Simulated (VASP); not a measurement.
Ag: single point with PBEsol

Ag:

```xyz
1
Lattice="0.0000 2.0272 2.0272 2.0272 0.0000 2.0272 2.0272 2.0272 0.0000" Properties=species:S:1:pos:R:3 pbc="T T T"
Ag    0.0000    0.0000    0.0000
```

| Quantity | Value |
| --- | --- |
| Program | VASP 6.6.1 |
| Task | single point |
| Functional | PBEsol |
| Potentials or basis | VASP PAW PBE potentials, release 64 (Ag) |
| Cutoff | 500 eV |
| k mesh | 18 × 18 × 18 |
| Occupations | gaussian, width 0.1 eV |
| Spin | no spin polarisation |

- Pressure: -0.2 GPa
- Band gap on the k mesh: zero (an odd number of electrons rules out a gap without spin polarisation)

Levels at points of the mesh, in eV from the Fermi level:
```
           k point  band 2  band 3  band 4  band 5  band 6  band 7  band 8  band 9  band 10  band 11
(0.00, 0.00, 0.00)   -4.81   -4.81   -4.81   -3.71   -3.71   16.08   19.79   19.79    19.79    24.67
(0.50, 0.00, 0.00)   -4.83   -4.83   -2.88   -2.88   -0.47    3.76   15.32   18.10    18.10    23.20
(0.50, 0.50, 0.00)   -6.38   -2.91   -2.67   -2.67    1.57    6.95   10.77   10.77    17.49    17.57
```

Run time: 16 s on 1 thread of Intel Xeon 8481C (shared host), peak memory 0.17 GiB.

Caveat: the PAW data sets were made with another functional, which shifts forces and pressure a little.
